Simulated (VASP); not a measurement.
A run of VASP 6.6.1:

Contents of INCAR:

```
ALGO = Normal
EDIFF = 1E-6
ENCUT = 520
GGA = PE
ISIF = 2
ISMEAR = 0
LASPH = T
LCHARG = F
LREAL = F
LWAVE = F
NBANDS = 31
NELM = 100
PREC = Accurate
SIGMA = 0.1
```

KPOINTS

```
k-points
0
Gamma
  6 6 2
```

Contents of POSCAR:

```
AlIn2Sb2As
1.0
    4.4922533700      0.0000000000      0.0000000000
   -2.2461266800      3.8904055400      0.0000000000
    0.0000000000      0.0000000000      7.5424408200
Al In Sb As
1 2 2 1
Direct
    0.0000000000      0.0000000000      0.0000000000
    0.3333333300      0.6666666700      0.3393990100
    0.6666666700      0.3333333300      0.6606009900
    0.3333333300      0.6666666700      0.7311559900
    0.6666666700      0.3333333300      0.2688440100
    0.0000000000      0.0000000000      0.5000000000
```

Potentials or basis: VASP PAW PBE potentials, release 64 (Al, In_d, Sb, As).

Command:

```bash
$ cat potpaw_PBE.64/Al/POTCAR potpaw_PBE.64/In_d/POTCAR potpaw_PBE.64/Sb/POTCAR potpaw_PBE.64/As/POTCAR > POTCAR
$ mpirun -np 1 vasp_std > vasp.out
```

Hardware: 1 thread of Intel(R) Xeon(R) 6975P-C (Granite Rapids), with other jobs on the host.

How long does it take, and how much memory?

Run time: 34 s on 1 thread of Intel(R) Xeon(R) 6975P-C (Granite Rapids), on a shared host, peak memory 0.28 GiB. Counts: scf iterations 14, k points 14.
